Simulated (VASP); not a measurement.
# CsPbBr3: vibrations by perturbation theory with PBEsol

Crystal: CsPbBr3.

```
CELL_PARAMETERS angstrom
5.87966 0.00000 0.00000
0.00000 5.87966 0.00000
0.00000 0.00000 5.87966
ATOMIC_POSITIONS crystal
Cs 0.00000 0.00000 0.00000
Pb 0.50000 0.50000 0.50000
Br 0.50000 0.50000 0.00000
Br 0.50000 0.00000 0.50000
Br 0.00000 0.50000 0.50000
```

| Property | Result |
| --- | --- |
| Program | VASP 6.6.1 |
| Task | vibrations by perturbation theory |
| Functional | PBEsol |
| Potentials or basis | VASP PAW PBE potentials, release 64 (Cs_sv, Pb_d, Br) |
| Cutoff | 500 eV |
| k mesh | 4 × 4 × 4 |
| Occupations | gaussian, width 0.01 eV |
| Spin | no spin polarisation |
| Dipole correction | no |
| Further INCAR settings | ALGO = Normal; EDIFF = 1e-08; NBANDS = 30; IBRION = 8; NSW = 1 |

```
Electronic dielectric tensor (diagonal)                 : 6.39
Born charges (mean of the diagonal)                     : Cs +1.52; Pb +4.46; Br -2.00 e
Highest phonon frequency at Γ, LO-TO splitting left out : 95 cm⁻¹
Most unstable mode                                      : 21i cm⁻¹
```

Phonon frequencies in cm⁻¹ (negative: imaginary):
```csv
q point,frequencies
"(0.000, 0.000, 0.000)",-21 -21 -21 -11 -11 -11 1 1 1 30 30 30 95 95 95
```

Electronic dielectric tensor:
```
6.39 0.00 0.00
0.00 6.39 0.00
0.00 0.00 6.39
```

Born effective charge tensors (e):
atom 1, Cs
```
1.52 0.00 0.00
0.00 1.52 0.00
0.00 0.00 1.52
```
atom 2, Pb
```
4.46 0.00 0.00
0.00 4.46 0.00
0.00 0.00 4.46
```
atom 3, Br
```
-0.34  0.00  0.00
 0.00 -0.34  0.00
 0.00  0.00 -5.31
```
atom 4, Br
```
-0.34  0.00  0.00
 0.00 -5.31  0.00
 0.00  0.00 -0.34
```
atom 5, Br
```
-5.31  0.00  0.00
 0.00 -0.34  0.00
 0.00  0.00 -0.34
```

Run time: 42 min on 1 thread of Intel Xeon 8259CL, on a shared host, peak memory 0.74 GiB.

Caveat: some modes are imaginary.
